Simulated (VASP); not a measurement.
# HPd12F in VASP: further runs

The runs below take HPd12F through single point, with PBE+D3(BJ).

All numbers are computed with VASP 6.6.1; they aren't measurements. Logs are shortened: lines on timing, memory, paths and dates and some standing lists are left out, and cuts for length are marked.

## 1. The cell of the first run

The cell holds a slab with vacuum, 14 atoms: a = 5.500 Å, b = 5.500 Å, c = 22.718 Å, α = 90.00°, β = 90.00°, γ = 120.00°.

## 2. Single point, PBE+D3(BJ)

Input file INCAR:

```
SYSTEM = HPd12F
PREC = Accurate ; ENCUT = 520
EDIFF = 1E-6 ; ISMEAR = 0
SIGMA = 0.1 ; LREAL = .FALSE.
LASPH = .TRUE. ; NELM = 80
ALGO = Normal ; ISIF = 2
LWAVE = .FALSE. ; LCHARG = .FALSE.
LDIPOL = .TRUE. ; IDIPOL = 3
DIPOL = 0.5 0.5 0.482 ; GGA = PE
IVDW = 12 ; NBANDS = 77
```

Input file KPOINTS:

```
regular mesh
0
G
  4 4 1
  0 0 0
```

Input file POSCAR:

```
HPd12F
1.0
    5.5001966168      0.0000000000      0.0000000000
   -2.7500983084      4.7633099959      0.0000000000
    0.0000000000      0.0000000000     22.7178917320
Pd F H
12 1 1
Direct
    0.3333333333      0.1666666667      0.3521453528
    0.3333333333      0.6666666667      0.3521453528
    0.8333333333      0.1666666667      0.3521453528
    0.8333333333      0.6666666667      0.3521453528
    0.6650054443      0.3327862502      0.4526053570
    0.6647979864      0.8327247895      0.4527620315
    0.1647671970      0.3328867116      0.4526778514
    0.1647009570      0.8329595253      0.4527246149
   -0.0036315131      0.4997779527      0.5531402032
   -0.0039429155     -0.0000655401      0.5534086996
    0.4960911468      0.4995696687      0.5529383849
    0.4967180113      0.0017278029      0.5535410673
    0.4536201618      0.8481330721      0.6710688540
    0.4335091853      0.6942406832      0.6483862885
```

Potentials or basis: VASP PAW PBE potentials, release 64 (Pd, F, H).

Command:

```
cat potpaw_PBE.64/Pd/POTCAR potpaw_PBE.64/F/POTCAR potpaw_PBE.64/H/POTCAR > POTCAR
mpirun -np 1 vasp_std > vasp.out
```

OUTCAR:

```text
SYSTEM = HPd12F
   PREC = Accurate
   ENCUT = 520
   EDIFF = 1E-6
   ISMEAR = 0
   LREAL = .FALSE.
   LASPH = .TRUE.
   NELM = 80
   ISIF = 2
   GGA = PE
   IVDW = 12
 IVDW          = 12

 ion  position               nearest neighbor table
   1  0.333  0.167  0.352-   2 2.75   4 2.75   2 2.75   4 2.75   3 2.75   3 2.75   5 2.78   8 2.78
                             7 2.79
   2  0.333  0.667  0.352-   1 2.75   3 2.75   1 2.75   3 2.75   4 2.75   4 2.75   6 2.78   7 2.78
                             8 2.79
   3  0.833  0.167  0.352-   2 2.75   4 2.75   4 2.75   2 2.75   1 2.75   1 2.75   7 2.78   5 2.78
                             6 2.78
   4  0.833  0.667  0.352-   1 2.75   3 2.75   3 2.75   1 2.75   2 2.75   2 2.75   8 2.78   5 2.78
                             6 2.79
   5  0.665  0.333  0.453-   7 2.75   8 2.75   6 2.75   6 2.75   8 2.75   7 2.75   1 2.78   9 2.78
                             4 2.78  12 2.78   3 2.78  11 2.78
   6  0.665  0.833  0.453-   8 2.75   7 2.75   5 2.75   5 2.75   7 2.75   8 2.75  11 2.77   2 2.78
                            10 2.78   3 2.78   4 2.79  12 2.80
   7  0.165  0.333  0.453-   5 2.75   8 2.75   6 2.75   6 2.75   8 2.75   5 2.75  11 2.77   3 2.78
                             2 2.78  10 2.78   1 2.79   9 2.79
   8  0.165  0.833  0.453-   6 2.75   7 2.75   5 2.75   5 2.75   7 2.75   6 2.75   4 2.78   9 2.78
                            12 2.78   1 2.78   2 2.79  10 2.79
   9  0.996  0.500  0.553-  12 2.74  10 2.75  11 2.75  11 2.75  10 2.75  12 2.76   5 2.78   8 2.78
                             7 2.79
  10  0.996  1.000  0.553-   9 2.75  12 2.75  11 2.75  11 2.75  12 2.75   9 2.75   6 2.78   7 2.78
                             8 2.79
  11  0.496  0.500  0.553-  12 2.74   9 2.75  10 2.75  10 2.75   9 2.75  12 2.76   7 2.77   6 2.77
                             5 2.78
  12  0.497  0.002  0.554-  11 2.74   9 2.74  10 2.75  10 2.75   9 2.76  11 2.76   5 2.78   8 2.78
                             6 2.80
  13  0.454  0.848  0.671-  14 0.95
  14  0.434  0.694  0.648-  13 0.95

  LATTYP: Found a hexagonal cell.
 ALAT       =     5.5001966168
 C/A-ratio  =     4.1303781146

  Lattice vectors:

 A1 = (   5.5001966168,   0.0000000000,   0.0000000000)
 A2 = (  -2.7500983084,   4.7633099959,   0.0000000000)
 A3 = (   0.0000000000,   0.0000000000,  22.7178917320)

Analysis of symmetry for initial positions (statically):
=====================================================================
 Subroutine PRICEL returns:
 Original cell was already a primitive cell.

 Routine SETGRP: Setting up the symmetry group for a
 hexagonal supercell.

 Subroutine GETGRP returns: Found  1 space group operations
 (whereof  1 operations were pure point group operations)
 out of a pool of 24 trial point group operations.

The static configuration has the point symmetry C_1 .

Analysis of symmetry for dynamics (positions and initial velocities):
=====================================================================
 Subroutine PRICEL returns:
[... 150 lines left out ...]
 Gauss-broadening in eV      SIGMA  =   0.10
  energy-cutoff  :      520.00
  volume of cell :      595.19
 maximum number of plane-waves:     16076
 NGX is ok and might be reduce to    42

 dipolmoment           0.000000      0.000000     -0.035874 electrons x Angstroem

 number of electron     127.9999961 magnetization

 dipolmoment           0.000000      0.000000      0.148955 electrons x Angstroem

 Free energy of the ion-electron system (eV)
  ---------------------------------------------------
  ext. energy  EPLUGINS =         0.00000000
  ---------------------------------------------------
  free energy    TOTEN  =       -66.13415220 eV

  energy without entropy =      -65.99075561  energy(sigma->0) =      -66.06245391

 E-fermi :  -1.0288     XC(G=0):  -4.9701

 val. band max:       -1.0459775146   @ k =   0.0000   0.5000   0.0000
 cond. band min:      -0.9974804472   @ k =   0.2500  -0.0000   0.0000
 fundamental gap:      0.0484970674
 Fermi energy:        -1.0287734983

 k-point     1 :       0.0000    0.0000    0.0000
  band No.  band energies     occupation
      1     -25.4201      2.00000
      2      -8.8127      2.00000
      3      -7.3045      2.00000
      4      -6.0188      2.00000
      5      -5.9436      2.00000
      6      -5.9159      2.00000
[... 779 lines left out ...]
     75       4.3027      0.00000
     76       4.7545      0.00000
 [bands above 76 left out]

------------------------ aborting loop because EDIFF is reached ----------------------------------------

 vacuum level on the upper side and lower side of the slab       (xc-potential included)         0.367        -0.635

 Edisp (eV)   -5.47987

 E8    (eV) :    -2.5101

  FORCE on cell =-STRESS in cart. coord.  units (eV):
  Direction    XX          YY          ZZ          XY          YZ          ZX
  --------------------------------------------------------------------------------------
  -------------------------------------------------------------------------------------
  Total      -8.81512    -8.73516    -0.42204    -0.07625     0.19111    -0.01039
  in kB     -23.72924   -23.51400    -1.13608    -0.20526     0.51444    -0.02798
  external pressure =      -16.13 kB  Pullay stress =        0.00 kB

 VOLUME and BASIS-vectors are now :
 -----------------------------------------------------------------------------
  energy-cutoff  :      520.00
  volume of cell :      595.19
      direct lattice vectors                 reciprocal lattice vectors
     5.500196617  0.000000000  0.000000000     0.181811682  0.104969024  0.000000000
    -2.750098308  4.763309996  0.000000000     0.000000000  0.209938047  0.000000000
     0.000000000  0.000000000 22.717891732     0.000000000  0.000000000  0.044018169

 POSITION                                       TOTAL-FORCE (eV/Angst)
 -----------------------------------------------------------------------------------
      1.37505      0.79388      8.00000        -0.009519     -0.002875      0.027625
     -0.00000      3.17554      8.00000        -0.001672      0.002145      0.022470
      4.12515      0.79388      8.00000         0.009522     -0.014785      0.031977
      2.75010      3.17554      8.00000        -0.004281     -0.004713     -0.015063
      2.74247      1.58516     10.28224        -0.000392      0.001945     -0.000434
      1.36644      3.96653     10.28580         0.001757      0.000101     -0.003125
     -0.00922      1.58564     10.28389         0.000583      0.001196      0.001309
     -1.38483      3.96764     10.28495        -0.001410      0.000049     -0.000830
      4.10578      2.38060     12.56618         0.001058      0.004000     -0.015094
      2.72859      4.76300     12.57228         0.003103      0.006151     -0.015719
      1.35473      2.37961     12.56159        -0.002080      0.000302     -0.016051
      2.72730      0.00823     12.57529         0.000774      0.005067     -0.018552
      0.16255      4.03992     15.24527        -0.083826      0.202356      0.140337
      0.47516      3.30688     14.72997         0.086381     -0.200939     -0.138852
 -----------------------------------------------------------------------------------
    total drift:                               -0.001866     -0.000088     -0.000531

  FREE ENERGIE OF THE ION-ELECTRON SYSTEM (eV)
  ---------------------------------------------------
  free  energy   TOTEN  =       -71.6140259086 eV

  energy  without entropy=      -71.4706293244  energy(sigma->0) =      -71.54232762

 vacuum level on the upper side and lower side of the slab         5.219         4.197
```

OSZICAR:

```text
N       E                     dE             d eps       ncg     rms          rms(c)
DAV:   1     0.867385631352E+03    0.86739E+03   -0.56995E+04  1548   0.141E+03
DAV:   2    -0.812096061343E+01   -0.87551E+03   -0.82489E+03  1750   0.303E+02
DAV:   3    -0.677170780496E+02   -0.59596E+02   -0.54487E+02  1801   0.726E+01
[... 27 lines left out ...]
DAV:  31    -0.661341278228E+02   -0.13078E-04   -0.12095E-06  1100   0.405E-03    0.193E-03
DAV:  32    -0.661341381068E+02   -0.10284E-04   -0.37674E-07   962   0.234E-03    0.128E-03
DAV:  33    -0.661341462607E+02   -0.81539E-05   -0.46165E-07  1055   0.179E-03    0.401E-04
DAV:  34    -0.661341497603E+02   -0.34996E-05   -0.19414E-07   990   0.103E-03    0.560E-04
DAV:  35    -0.661341512501E+02   -0.14898E-05   -0.90172E-08   943   0.886E-04    0.335E-04
DAV:  36    -0.661341521985E+02   -0.94844E-06   -0.70017E-08  1010   0.472E-04
   1 F= -.71614026E+02 E0= -.71542328E+02  d E =-.143397E+00
```

It took 12 min on 1 thread of AMD EPYC 9R45 (Zen 5), shared host; peak memory 0.83 GiB.

Results:

* Free energy: -71.6140 eV
* Largest force: 0.260 eV/Å
* Band gap on the k mesh: zero (bands 64 and 65 overlap by 0.44 eV)
* Dispersion energy per atom: -0.391 eV

Forces in eV/Å, atoms in the order of the input:
```
Pd  -0.010 -0.003  0.028
Pd  -0.002  0.002  0.022
Pd   0.010 -0.015  0.032
Pd  -0.004 -0.005 -0.015
Pd   0.000  0.002  0.000
Pd   0.002  0.000 -0.003
Pd   0.001  0.001  0.001
Pd  -0.001  0.000 -0.001
Pd   0.001  0.004 -0.015
Pd   0.003  0.006 -0.016
Pd  -0.002  0.000 -0.016
Pd   0.001  0.005 -0.019
F   -0.084  0.202  0.140
H    0.086 -0.201 -0.139
```

Levels at points of the mesh, in eV from the Fermi level:
```
           k point  band 63  band 64  band 65  band 66  band 67  band 68  band 69  band 70
(0.00, 0.00, 0.00)     0.33     0.34     0.36     0.36     0.37     1.50     2.15     2.18
(0.50, 0.00, 0.00)    -0.08    -0.07    -0.05    -0.03     0.16     0.16     2.31     2.41
(0.00, 0.50, 0.00)    -0.11    -0.06    -0.05    -0.02     0.16     0.16     2.24     2.50
(0.50, 0.50, 0.00)    -0.10    -0.06    -0.04    -0.02     0.15     0.15     2.27     2.48
```

## 3. Single point, PBE+D3(BJ)

Input file INCAR:

```
  PREC = Accurate
  ENCUT = 520
  EDIFF = 1E-7
  ISMEAR = 0
  SIGMA = 0.1
  LREAL = F
  LASPH = T
  NELM = 80
  ALGO = Normal
  ISIF = 2
  LWAVE = F
  LCHARG = T
  LDIPOL = T
  IDIPOL = 3
  DIPOL = 0.5 0.5 0.482
  GGA = PE
  IVDW = 12
  LELF = T
  LVHAR = T
  LVACPOTAV = T
  NBANDS = 77
```

Input file KPOINTS:

```
regular mesh
0
Gamma
  4 4 1
```

POSCAR is that of step 2.

Potentials or basis: VASP PAW PBE potentials, release 64 (Pd, F, H).

Command:

```
cat potpaw_PBE.64/Pd/POTCAR potpaw_PBE.64/F/POTCAR potpaw_PBE.64/H/POTCAR > POTCAR
mpirun -np 1 vasp_std > vasp.out
```

OUTCAR:

```text
PREC = Accurate
   ENCUT = 520
   EDIFF = 1E-7
   ISMEAR = 0
   LREAL = F
   LASPH = T
   NELM = 80
   ISIF = 2
   GGA = PE
   IVDW = 12
 IVDW          = 12

 ion  position               nearest neighbor table
   1  0.333  0.167  0.352-   2 2.75   4 2.75   2 2.75   4 2.75   3 2.75   3 2.75   5 2.78   8 2.78
                             7 2.79
   2  0.333  0.667  0.352-   1 2.75   3 2.75   1 2.75   3 2.75   4 2.75   4 2.75   6 2.78   7 2.78
                             8 2.79
   3  0.833  0.167  0.352-   2 2.75   4 2.75   4 2.75   2 2.75   1 2.75   1 2.75   7 2.78   5 2.78
[... 1036 lines left out ...]
      direct lattice vectors                 reciprocal lattice vectors
     5.500196617  0.000000000  0.000000000     0.181811682  0.104969024  0.000000000
    -2.750098308  4.763309996  0.000000000     0.000000000  0.209938047  0.000000000
     0.000000000  0.000000000 22.717891732     0.000000000  0.000000000  0.044018169

 POSITION                                       TOTAL-FORCE (eV/Angst)
 -----------------------------------------------------------------------------------
      1.37505      0.79388      8.00000        -0.009518     -0.002876      0.027623
     -0.00000      3.17554      8.00000        -0.001672      0.002144      0.022467
      4.12515      0.79388      8.00000         0.009523     -0.014787      0.031976
      2.75010      3.17554      8.00000        -0.004281     -0.004714     -0.015069
      2.74247      1.58516     10.28224        -0.000392      0.001945     -0.000437
      1.36644      3.96653     10.28580         0.001758      0.000099     -0.003128
     -0.00922      1.58564     10.28389         0.000585      0.001195      0.001305
     -1.38483      3.96764     10.28495        -0.001410      0.000048     -0.000834
      4.10578      2.38060     12.56618         0.001060      0.004000     -0.015092
      2.72859      4.76300     12.57228         0.003103      0.006150     -0.015720
      1.35473      2.37961     12.56159        -0.002080      0.000301     -0.016047
      2.72730      0.00823     12.57529         0.000775      0.005066     -0.018547
      0.16255      4.03992     15.24527        -0.083834      0.202375      0.140358
      0.47516      3.30688     14.72997         0.086384     -0.200945     -0.138853
 -----------------------------------------------------------------------------------
    total drift:                               -0.001874     -0.000073     -0.000591

  FREE ENERGIE OF THE ION-ELECTRON SYSTEM (eV)
  ---------------------------------------------------
  free  energy   TOTEN  =       -71.6140264208 eV

  energy  without entropy=      -71.4706302968  energy(sigma->0) =      -71.54232836

 vacuum level on the upper side and lower side of the slab         5.334         4.306
```

OSZICAR:

```text
N       E                     dE             d eps       ncg     rms          rms(c)
DAV:   1     0.867385631352E+03    0.86739E+03   -0.56995E+04  1548   0.141E+03
DAV:   2    -0.812096061343E+01   -0.87551E+03   -0.82489E+03  1750   0.303E+02
DAV:   3    -0.677170780496E+02   -0.59596E+02   -0.54487E+02  1801   0.726E+01
[... 31 lines left out ...]
DAV:  35    -0.661341514311E+02   -0.14986E-05   -0.54429E-08  1042   0.773E-04    0.339E-04
DAV:  36    -0.661341522284E+02   -0.79730E-06   -0.30297E-08  1044   0.356E-04    0.176E-04
DAV:  37    -0.661341524756E+02   -0.24714E-06   -0.79057E-09   968   0.194E-04    0.119E-04
DAV:  38    -0.661341526458E+02   -0.17027E-06   -0.49019E-09   987   0.153E-04    0.194E-05
DAV:  39    -0.661341527107E+02   -0.64869E-07   -0.18502E-09   902   0.887E-05
   1 F= -.71614026E+02 E0= -.71542328E+02  d E =-.143396E+00
```

Run time: 12 min. Hardware: 1 thread of AMD EPYC 9R45 (Zen 5), shared host; peak memory 0.84 GiB.

What came out:

| Item | Value |
| --- | --- |
| Free energy | -71.6140 eV |
| Largest force | 0.260 eV/Å |
| Band gap on the k mesh | zero (bands 64 and 65 overlap by 0.44 eV) |
| Dispersion energy per atom | -0.391 eV |

Forces on the atoms (eV/Å):
```
Pd  -0.010 -0.003  0.028
Pd  -0.002  0.002  0.022
Pd   0.010 -0.015  0.032
Pd  -0.004 -0.005 -0.015
Pd   0.000  0.002  0.000
Pd   0.002  0.000 -0.003
Pd   0.001  0.001  0.001
Pd  -0.001  0.000 -0.001
Pd   0.001  0.004 -0.015
Pd   0.003  0.006 -0.016
Pd  -0.002  0.000 -0.016
Pd   0.001  0.005 -0.019
F   -0.084  0.202  0.140
H    0.086 -0.201 -0.139
```

The gap in the log of VASP goes by the Fermi energy; the results here count the filled bands.